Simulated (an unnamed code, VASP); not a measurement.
**As: VASP beside the unnamed code**

```
As
1.0
     1.88080    1.08588    3.51406
    -1.88080    1.08588    3.51406
     0.00000   -2.17176    3.51406
As
2
Direct
  0.22600 0.22600 0.22600
  0.77400 0.77400 0.77400
```

Alike in both runs: task single point; functional r2SCAN-based global hybrid with a share of 0.25 of exact exchange; k mesh 5 × 5 × 5; occupations fermi-dirac, width 0.05 eV; no spin polarisation.

```csv
,VASP,unnamed code
version,VASP 6.6.1,unnamed code
potentials or method,"VASP PAW PBE potentials, release 64 (As)",unnamed-code PAW
plane-wave cutoff (eV),520,500
valence electrons in the cell,10,30
```

VASP gave:

- gap on the k mesh at the Fermi level (eV): 0.83
- least direct gap on the mesh (eV): 1.20
- pressure (GPa): -0.7
- traceless stress, the component that is largest in VASP (GPa): 0.22
- rms of the force components (eV/Å): 0.125

Q: Estimate the unnamed code's values.

A: gap on the k mesh at the Fermi level (eV): 0.75; least direct gap on the mesh (eV): 1.13; pressure (GPa): -0.2; traceless stress, the component that is largest in VASP (GPa): 0.20; rms of the force components (eV/Å): 0.120.

VASP's potentials were made for PBE, not for r2SCAN-based global hybrid. Atom by atom the forces differ by 0.005 eV/Å (rms over components). VASP's potentials hold 10 valence electrons a cell and the unnamed code's 30, so a difference there can come from the potentials and not from the codes.

Noted on the unnamed code's run: odd divisions of the mesh miss points on the zone boundary, where band edges often lie, so the gap on the mesh can be too wide.

Time and hardware:

- unnamed code: 21 s of wall time on 2 threads of an Arm Neoverse V2, started by `dft run input.yaml --threads 2 --pin off --max-ram 5632MiB --backend cpu --events-out ev --progress --plain --runs-dir out`.

Each time is that of a single run on a host shared with other jobs, which can slow it. A time includes anything else that the run computed. The unnamed code was a development build. These times show the scale of the cost.
